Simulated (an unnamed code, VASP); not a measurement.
## One calculation of B, two programs

Contents of INCAR:

```
PREC = Accurate
ENCUT = 600
EDIFF = 1E-7
ISMEAR = 0
SIGMA = 0.1
LREAL = F
LASPH = T
NELM = 80
ALGO = Normal
ISIF = 3
LWAVE = F
LCHARG = F
GGA = PE
IBRION = 2
NSW = 90
EDIFFG = -0.04
```

The input KPOINTS:

```
regular mesh
0
Gamma
  6 6 4
```

The input POSCAR:

```
B
1.0
    2.7708101000      0.0000000000      0.0000000000
   -1.3854050500      2.3995919300      0.0000000000
    0.0000000000      0.0000000000      4.8839635100
B
2
Direct
    0.0000000000      0.0000000000      0.1690153100
    0.0000000000      0.0000000000      0.8309846900
```

Input for the unnamed code:

```yaml
crystal:
  lattice:
    - [2.7708101, 0.0, 0.0]
    - [-1.38540505, 2.39959193, 0.0]
    - [0.0, 0.0, 4.88396351]
  atoms:
    - { symbol: B, position: [0.0, 0.0, 0.16901531] }
    - { symbol: B, position: [0.0, 0.0, 0.83098469] }
basis:
  ecutwfc: 420
kpoints:
  mp_grid: { grid: [6, 6, 4] }
hamiltonian:
  xc: pbe
scf:
  occupations: { method: gaussian, width: 0.1 }
  lower_state_search: "off"
output:
  forces: true
  stress: true
  eigenvalues: true
relax:
  adjacent_minimum: "off"
  f_tol: 0.04
  max_steps: 70
  cell: { stress_tol: 0.4 }
```

Alike in both runs: task relaxation of cell and atoms; functional PBE; k mesh 6 × 6 × 4; occupations gaussian, width 0.1 eV; no spin polarisation.

|  | VASP | unnamed code |
| --- | --- | --- |
| version | VASP 6.6.1 | unnamed code |
| potentials or method | VASP PAW PBE potentials, release 64 (B), cutoff 600 eV | scalar-relativistic, plane waves, PAW |
| valence electrons in the cell | 6 | 6 |

The unnamed code gave:

- gap on the k mesh at the Fermi level, each at its own relaxed structure (eV): none
- relaxed volume (Å³/atom): 8.59
- relaxed cell length with the largest relative difference (Å): 5.642

Q: What did VASP give for the same quantities?

A: gap on the k mesh at the Fermi level, each at its own relaxed structure (eV): none; relaxed volume (Å³/atom): 8.78; relaxed cell length with the largest relative difference (Å): 6.984.

A gap of «none» marks a metal or a gap that the smearing closes. One of these differences is far larger than is usual between the two programs; its cause wasn't traced.

The k mesh is coarse, so the values compare programs but aren't converged. Noted on VASP's run: the volume moved by over 15 %.

Cost of the runs:

- unnamed code: 8.2 s of wall time on 1 thread of an Arm Neoverse V1, started by `dft run input.yaml --threads 1 --pin off --max-ram 2560MiB --backend cpu --events-out ev --progress --plain --runs-dir out`.

Each run was timed once on a shared host, so it is rough. The unnamed code's time covers its whole relaxation, of 17 steps. The unnamed code was a development build.
